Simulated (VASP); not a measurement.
# KH5 (P1) in VASP: a series of runs

The runs below take KH5 through single point, with PBE.

All numbers are computed with VASP 6.6.1; they aren't measurements. Logs are shortened: lines on timing, memory, paths and dates and some standing lists are left out, and cuts for length are marked.

## Step 1: The cell of the first run

The typed cell holds 12 atoms: a = 4.639 Å, b = 5.065 Å, c = 7.938 Å, α = 74.32°, β = 78.81°, γ = 64.96°.

## Step 2: Single point, PBE

Input file INCAR:

```
SYSTEM = KH5
  PREC = Accurate
  ENCUT = 500
  EDIFF = 1E-6
  ISMEAR = 0
  SIGMA = 0.1
  LREAL = .FALSE.
  LASPH = .TRUE.
  NELM = 120
  ALGO = Normal
  ISIF = 2
  LWAVE = .FALSE.
  LCHARG = .FALSE.
  GGA = PE
  NBANDS = 26
  GGA_COMPAT = .FALSE.
```

Input file KPOINTS:

```
regular mesh
0
G
  4 4 2
  0 0 0
```

Input file POSCAR:

```
KH5
1.0
   -4.6342174416      0.1333703882     -0.1704560560
   -2.2755584369     -4.5250402934     -0.0270671093
   -1.8637614882     -1.5099230753      7.5671275837
K H
2 10
Direct
    0.8818388980      0.1046920075      0.0565741932
    0.3874407479      0.4714114843      0.5540933617
    0.3417109349      0.2943218893      0.9004544436
    0.7845295554      0.8772690078      0.4212748660
    0.9849248517      0.0318905622      0.5915810659
    0.4947667366      0.7499420977      0.1881501282
    0.5119000900      0.7967568899      0.8621887175
    0.1800135332      0.4254741216      0.1522518959
    0.4727708343      0.6612706610      0.8679456865
    0.5548108696      0.7903146979      0.2571479810
    0.0485579217      0.0709082300      0.6590270669
    0.1067350267      0.4757483507      0.2393105934
```

Potentials or basis: VASP PAW PBE potentials, release 64 (K_sv, H).

Launch:

```console
cat potpaw_PBE.64/K_sv/POTCAR potpaw_PBE.64/H/POTCAR > POTCAR
mpirun -np 1 vasp_std > vasp.out
```

OUTCAR:

```text
SYSTEM = KH5
   PREC = Accurate
   ENCUT = 500
   EDIFF = 1E-6
   ISMEAR = 0
   LREAL = .FALSE.
   LASPH = .TRUE.
   NELM = 120
   ISIF = 2
   GGA = PE

 ion  position               nearest neighbor table
   1  0.882  0.105  0.057-
   2  0.387  0.471  0.554-
   3  0.342  0.294  0.900-
   4  0.785  0.877  0.421-
   5  0.985  0.032  0.592-  11 0.76
   6  0.495  0.750  0.188-  10 0.77
   7  0.512  0.797  0.862-   9 0.77
   8  0.180  0.425  0.152-  12 0.77
   9  0.473  0.661  0.868-   7 0.77
  10  0.555  0.790  0.257-   6 0.77
  11  0.049  0.071  0.659-   5 0.76
  12  0.107  0.476  0.239-   8 0.77

  LATTYP: Found a triclinic cell.
 ALAT       =     5.2234684616
 B/A-ratio  =     0.9696747542
 C/A-ratio  =     1.6045451681
 COS(alpha) =     0.0217234829
 COS(beta)  =     0.3494606438
 COS(gamma) =     0.5937265716

  Lattice vectors:

 A1 = (  -2.3586590047,   4.6584106816,  -0.1433889467)
 A2 = (   2.2755584369,   4.5250402934,   0.0270671093)
 A3 = (  -2.7704559534,   1.6432934635,  -7.7375836397)

Analysis of symmetry for initial positions (statically):
=====================================================================
 Subroutine PRICEL returns:
 Original cell was already a primitive cell.

 Routine SETGRP: Setting up the symmetry group for a
 triclinic supercell.

 Subroutine GETGRP returns: Found  1 space group operations
 (whereof  1 operations were pure point group operations)
 out of a pool of  2 trial point group operations.

The static configuration has the point symmetry C_1 .

Analysis of symmetry for dynamics (positions and initial velocities):
=====================================================================
 Subroutine PRICEL returns:
 Original cell was already a primitive cell.

 Routine SETGRP: Setting up the symmetry group for a
 triclinic supercell.

 Subroutine GETGRP returns: Found  1 space group operations
 (whereof  1 operations were pure point group operations)
 out of a pool of  2 trial point group operations.

The dynamic configuration has the point symmetry C_1 .

 Subroutine INISYM returns: Found  1 space group operations
 (whereof  1 operations are pure point group operations),
 and found     1 'primitive' translations

----------------------------------------------------------------------------------------

                                     Primitive cell

  volume of cell :     162.0274

  direct lattice vectors                    reciprocal lattice vectors
    -4.634217442  0.133370388 -0.170456056    -0.211584137  0.106586221 -0.030844646
    -2.275558437 -4.525040293 -0.027067109    -0.004640297 -0.218391489 -0.044720107
    -1.863761488 -1.509923075  7.567127584    -0.004782713  0.001619775  0.131295777

  length of vectors
     4.639268716  5.065065497  7.938192140     0.238913921  0.222971440  0.131392843

  position of ions in fractional coordinates (direct lattice)
     0.881838898  0.104692007  0.056574193
     0.387440748  0.471411484  0.554093362
     0.341710935  0.294321889  0.900454444
     0.784529555  0.877269008  0.421274866
     0.984924852  0.031890562  0.591581066
     0.494766737  0.749942098  0.188150128
     0.511900090  0.796756890  0.862188717
     0.180013533  0.425474122  0.152251896
     0.472770834  0.661270661  0.867945687
     0.554810870  0.790314698  0.257147981
     0.048557922  0.070908230  0.659027067
     0.106735027  0.475748351  0.239310593

  ion indices of the primitive-cell ions
   primitive index   ion index
                 1           1
                 2           2
                 3           3
                 4           4
                 5           5
                 6           6
                 7           7
                 8           8
                 9           9
                10          10
                11          11
                12          12

----------------------------------------------------------------------------------------

 KPOINTS: regular mesh

Automatic generation of k-mesh.
 Grid dimensions read from file:
 generate k-points for:    4    4    2

 Generating k-lattice:

  Cartesian coordinates                     Fractional coordinates (reciprocal lattice)
    -0.052896034  0.026646555 -0.007711162     0.250000000  0.000000000  0.000000000
    -0.001160074 -0.054597872 -0.011180027     0.000000000  0.250000000  0.000000000
    -0.002391356  0.000809887  0.065647889     0.000000000  0.000000000  0.500000000

  Length of vectors
     0.059728480  0.055742860  0.065696421

  Shift w.r.t. Gamma in fractional coordinates (k-lattice)
     0.000000000  0.000000000  0.000000000

 Subroutine IBZKPT returns following result:
 ===========================================

 Found     20 irreducible k-points:

 Following reciprocal coordinates:
            Coordinates               Weight
  0.000000  0.000000  0.000000      1.000000
  0.250000 -0.000000  0.000000      2.000000
  0.500000 -0.000000  0.000000      1.000000
  0.000000  0.250000  0.000000      2.000000
  0.250000  0.250000  0.000000      2.000000
  0.500000  0.250000 -0.000000      2.000000
[... 12 lines left out ...]
  0.250000  0.500000  0.500000      2.000000
  0.500000  0.500000  0.500000      1.000000
   k-points           NKPTS =     20   k-points in BZ     NKDIM =     20   number of bands    NBANDS=     26
   number of dos      NEDOS =    301   number of ions     NIONS =     12
   total plane-waves  NPLWV =  86400
   dimension x,y,z NGX =    36 NGY =   40 NGZ =   60
   dimension x,y,z NGXF=    72 NGYF=   80 NGZF=  120
   ions per type =               2  10
   NGX,Y,Z   is equivalent  to a cutoff of  12.90, 13.13, 12.57 a.u.
   NGXF,Y,Z  is equivalent  to a cutoff of  25.80, 26.26, 25.13 a.u.
 SYSTEM =  KH5
   PREC   = accura    normal or accurate (medium, high low for compatibility)
   ISTART =      0    job   : 0-new  1-cont  2-samecut
   ICHARG =      2    charge: 1-file 2-atom 10-const
   ISPIN  =      1    spin polarized calculation?
   LNONCOLLINEAR =      F non collinear calculations
   LSORBIT =      F    spin-orbit coupling
   LASPH  =      T    aspherical Exc in radial PAW
   ENCUT  =  500.0 eV  36.75 Ry    6.06 a.u.   8.46  9.23 14.47*2*pi/ulx,y,z
   NELM   =    120;   NELMIN=  2; NELMDL= -5     # of ELM steps
   EDIFF  = 0.1E-05   stopping-criterion for ELM
   LREAL  =      F    real-space projection
   EDIFFG = 0.1E-04   stopping-criterion for IOM
   NSW    =      0    number of steps for IOM
   IBRION =     -1    ionic relax: 0-MD 1-quasi-New 2-CG
   NFREE  =      0    steps in history (QN), initial steepest desc. (CG)
   ISIF   =      2    stress and relaxation
   ISYM   =      2    0-nonsym 1-usesym 2-fastsym
   POTIM  = 0.5000    time-step for ionic-motion
   TEBEG  =    0.0;   TEEND  =   0.0 temperature during run
   PSTRESS=    0.0 pullay stress
   NELECT =      28.0000    total number of electrons
   NUPDOWN=      -1.0000    fix difference up-down
   EMIN   =  10.00;   EMAX   =-10.00  energy-range for DOS
   EFERMI =   0.00;   METHOD = LEGACY
   ISMEAR =     0;   SIGMA  =   0.10  broadening in eV -4-tet -1-fermi 0-gaus
   EFERMI_NEDOS =   21; number of points for ismear=-14 and -15
   IALGO  =     38    algorithm
   IMIX   =      4    mixing-type and parameters
     AMIX     =   0.40;   BMIX     =  1.00
     AMIX_MAG =   1.60;   BMIX_MAG =  1.00
  volume/ion in A,a.u.               =      13.50        91.12
  Fermi-wavevector in a.u.,A,eV,Ry     =   0.911867  1.723178 11.313256  0.831501
  Thomas-Fermi vector in A             =   2.036196
   LORBIT       =      0    0 simple, 1 ext, 2 COOP (PROOUT), +10 PAW based schemes
   GGA     = PE    functional components
   LHFCALC =     F    Hartree Fock is set to
   AEXX    =    0.0000 exact exchange contribution
   IVDW    =     0    specifies the selected vdW correction
   LEPSILON=     F    determine dielectric tensor
   LRPA    =     F    only Hartree local field effects (RPA)
 non-spin polarized calculation
 Gauss-broadening in eV      SIGMA  =   0.10
  energy-cutoff  :      500.00
  volume of cell :      162.03
 maximum number of plane-waves:      4132
 NGX is ok and might be reduce to    36
   NGX = 17   NGY = 19   NGZ = 29

 number of electron      28.0000001 magnetization

 Free energy of the ion-electron system (eV)
  ---------------------------------------------------
  ext. energy  EPLUGINS =         0.00000000
  ---------------------------------------------------
  free energy    TOTEN  =       -36.05779111 eV

  energy without entropy =      -36.05779111  energy(sigma->0) =      -36.05779111

 E-fermi :  -0.9978     XC(G=0):  -6.7151

 val. band max:       -1.5444952536   @ k =   0.5000  -0.0000   0.0000
 cond. band min:       1.8322332664   @ k =   0.5000   0.2500   0.5000
 fundamental gap:      3.3767285200
 Fermi energy:        -0.9977778408

 k-point     1 :       0.0000    0.0000    0.0000
  band No.  band energies     occupation
      1     -31.4139      2.00000
      2     -31.3754      2.00000
      3     -14.9599      2.00000
      4     -14.9363      2.00000
      5     -14.9218      2.00000
      6     -14.8940      2.00000
[... 18 lines left out ...]
     25       5.8713      0.00000
     26       6.1779      0.00000

 k-point     2 :       0.2500   -0.0000    0.0000
  band No.  band energies     occupation
      1     -31.4128      2.00000
      2     -31.3743      2.00000
      3     -14.9652      2.00000
      4     -14.9433      2.00000
      5     -14.9225      2.00000
      6     -14.9055      2.00000
[... 18 lines left out ...]
     25       6.0935      0.00000
     26       6.5911      0.00000

 k-point     3 :       0.5000   -0.0000    0.0000
  band No.  band energies     occupation
      1     -31.4117      2.00000
      2     -31.3732      2.00000
      3     -14.9722      2.00000
      4     -14.9709      2.00000
      5     -14.9254      2.00000
      6     -14.8875      2.00000
[... 18 lines left out ...]
     25       6.3313      0.00000
     26       6.6848      0.00000

 k-point     4 :       0.0000    0.2500    0.0000
  band No.  band energies     occupation
      1     -31.4134      2.00000
      2     -31.3750      2.00000
      3     -14.9833      2.00000
      4     -14.9368      2.00000
      5     -14.9235      2.00000
      6     -14.9025      2.00000
[... 18 lines left out ...]
     25       5.9428      0.00000
     26       6.0986      0.00000
[... 380 lines left out ...]
      1     -31.4128      2.00000
      2     -31.3746      2.00000
      3     -15.0119      2.00000
      4     -14.9600      2.00000
      5     -14.9186      2.00000
      6     -14.9046      2.00000
[... 18 lines left out ...]
     25       6.0598      0.00000
     26       6.5909      0.00000

 k-point    19 :       0.2500    0.5000    0.5000
  band No.  band energies     occupation
      1     -31.4122      2.00000
      2     -31.3738      2.00000
      3     -14.9927      2.00000
      4     -14.9573      2.00000
      5     -14.9237      2.00000
      6     -14.8991      2.00000
[... 18 lines left out ...]
     25       6.3292      0.00000
     26       6.5363      0.00000

 k-point    20 :       0.5000    0.5000    0.5000
  band No.  band energies     occupation
      1     -31.4116      2.00000
      2     -31.3730      2.00000
      3     -14.9810      2.00000
      4     -14.9672      2.00000
      5     -14.9150      2.00000
      6     -14.8843      2.00000
[... 18 lines left out ...]
     25       6.4492      0.00000
     26       6.5817      0.00000

------------------------ aborting loop because EDIFF is reached ----------------------------------------

  FORCE on cell =-STRESS in cart. coord.  units (eV):
  Direction    XX          YY          ZZ          XY          YZ          ZX
  --------------------------------------------------------------------------------------
  -------------------------------------------------------------------------------------
  Total       -0.1106547     -0.0435701     -0.1610881     -0.0091722      0.0222548      0.0583929
  in kB       -1.0941881     -0.4308349     -1.5928896     -0.0906972      0.2200621      0.5774074
  external PRESSURE =      -1.0393042 kB  Pullay stress =       0.0000000 kB

 VOLUME and BASIS-vectors are now :
 -----------------------------------------------------------------------------
  energy-cutoff  :      500.00
  volume of cell :      162.03
      direct lattice vectors                 reciprocal lattice vectors
    -4.634217442  0.133370388 -0.170456056    -0.211584137  0.106586221 -0.030844646
    -2.275558437 -4.525040293 -0.027067109    -0.004640297 -0.218391489 -0.044720107
    -1.863761488 -1.509923075  7.567127584    -0.004782713  0.001619775  0.131295777

 POSITION                                       TOTAL-FORCE (eV/Angst)
 -----------------------------------------------------------------------------------
     -4.43031     -0.44155      0.27496         0.005072     -0.000216     -0.012254
     -3.90091     -2.91812      4.11409         0.002556      0.011181      0.030596
     -3.93154     -2.64586      6.74764         0.015631      0.012468     -0.012334
     -6.41711     -4.50114      3.03037        -0.006207     -0.005139     -0.006967
     -5.73949     -0.90619      4.30782         0.015342     -0.018854      0.003237
     -4.35006     -3.61162      1.31912         0.001895     -0.005821      0.003961
     -5.79224     -4.83892      6.41547         0.016903      0.011684      0.002386
     -2.08617     -2.13117      1.10991         0.001793     -0.001457      0.002721
     -5.31333     -4.23975      6.46937        -0.027166     -0.017205      0.001120
     -4.84878     -3.89048      1.82991        -0.006272      0.007791     -0.007497
     -1.61465     -1.30947      4.97675        -0.009873      0.001309      0.004506
     -2.02324     -2.49989      1.77982        -0.009674      0.004259     -0.009476
 -----------------------------------------------------------------------------------
    total drift:                                0.000011     -0.000641      0.000691

  FREE ENERGIE OF THE ION-ELECTRON SYSTEM (eV)
  ---------------------------------------------------
  free  energy   TOTEN  =       -36.0577911069 eV

  energy  without entropy=      -36.0577911069  energy(sigma->0) =      -36.05779111
```

Wall time 79 s (1 thread of Intel Xeon 8481C, shared host); peak memory 0.31 GiB.

Results:

```yaml
Free_energy: -36.0578 eV
Pressure: -0.1 GPa
Largest_force: 0.033 eV/Å
Band_gap_on_the_k_mesh: 3.38 eV (least direct gap 3.43 eV)
```

Forces on the atoms (eV/Å):
```
K    0.005  0.000 -0.012
K    0.003  0.011  0.031
H    0.016  0.012 -0.012
H   -0.006 -0.005 -0.007
H    0.015 -0.019  0.003
H    0.002 -0.006  0.004
H    0.017  0.012  0.002
H    0.002 -0.001  0.003
H   -0.027 -0.017  0.001
H   -0.006  0.008 -0.007
H   -0.010  0.001  0.005
H   -0.010  0.004 -0.009
```

## Step 3: Single point, PBE

This run uses another cell than the first one, of 11.59 Å³/atom.

Input file INCAR:

```
PREC = Accurate ; ENCUT = 500
EDIFF = 1E-6 ; ISMEAR = 0
SIGMA = 0.1 ; LREAL = False
LASPH = True ; NELM = 120
ALGO = Normal ; ISIF = 2
LWAVE = False ; LCHARG = False
GGA = PE ; NBANDS = 26
GGA_COMPAT = False
```

Input file KPOINTS:

```
Automatic mesh
0
Gamma
  4 4 4
```

Input file POSCAR:

```
KH5
1.0
    4.5649325378      0.0000000000      0.0000000000
   -2.2030944348      4.1008031863      0.0000000000
   -2.1481547794     -1.3031993922      7.4289562178
K H
2 10
Direct
    0.0713753836      0.9690556203      0.9999844624
    0.9954380232      0.5763002797      0.5038954532
    0.3339040098      0.5977259018      0.8880015783
    0.2964512160      0.0998529228      0.3826413128
    0.2743808604      0.1856297379      0.6784815558
    0.7445048918      0.0812211753      0.2353666426
    0.6129338737      0.1828341405      0.7957587411
    0.3931135728      0.5519906302      0.1738799065
    0.7273475354      0.2958486080      0.8868797344
    0.6729262143      0.0018511419      0.3069528640
    0.1216444905      0.2097590396      0.6770720478
    0.2559799283      0.4979308019      0.2210857010
```

Potentials or basis: VASP PAW PBE potentials, release 64 (K_sv, H).

Launch:

```console
cat potpaw_PBE.64/K_sv/POTCAR potpaw_PBE.64/H/POTCAR > POTCAR
mpirun -np 1 vasp_std > vasp.out
```

Run time: 2.1 min. Hardware: 1 thread of Intel Xeon 8481C, shared host; peak memory 0.31 GiB.

Results (log left out):

```
Free energy            : -34.8477 eV
Pressure               : 2.7 GPa
Largest force          : 0.603 eV/Å
Band gap on the k mesh : 2.07 eV (least direct gap 2.37 eV)
```

Forces on the atoms (eV/Å):
```
K    0.132 -0.116  0.066
K   -0.085  0.003 -0.003
H    0.015  0.297  0.135
H    0.274 -0.085  0.217
H   -0.281 -0.193 -0.497
H    0.397  0.239 -0.317
H    0.164  0.014  0.454
H   -0.317  0.122 -0.272
H    0.043  0.040 -0.330
H   -0.438  0.061  0.037
H   -0.020 -0.270  0.298
H    0.116 -0.112  0.212
```

Stress tensor (GPa, compression positive):
```
 2.39 -0.13 -1.01
-0.13  3.54  0.36
-1.01  0.36  2.10
```

Levels at points of the mesh, in eV from the valence-band top:
```csv
k point,band 10,band 11,band 12,band 13,band 14,band 15,band 16,band 17,band 18,band 19
"(0.00, 0.00, 0.00)",-7.96,-6.05,-5.62,-0.82,0.00,3.24,4.03,4.34,5.09,5.42
"(0.50, 0.00, 0.00)",-7.60,-6.71,-6.11,-0.94,-0.18,2.28,3.15,4.25,4.99,5.68
"(0.00, 0.50, 0.00)",-7.52,-6.62,-5.88,-0.97,-0.06,2.47,3.89,4.52,4.52,5.29
"(0.50, 0.50, 0.00)",-7.93,-6.33,-5.84,-1.05,-0.48,2.16,3.24,4.57,4.72,5.62
"(0.00, 0.00, 0.50)",-8.23,-5.90,-5.69,-0.53,-0.35,3.32,3.77,4.22,4.67,5.34
"(0.50, 0.00, 0.50)",-7.64,-6.47,-6.32,-0.73,-0.52,2.42,3.45,4.17,4.94,6.12
"(0.00, 0.50, 0.50)",-7.52,-6.66,-5.84,-1.01,-0.11,2.92,3.62,4.20,4.58,5.26
"(0.50, 0.50, 0.50)",-7.93,-6.35,-5.83,-1.07,-0.54,2.71,3.38,4.07,4.48,5.31
```

A k mesh can miss the band edges.
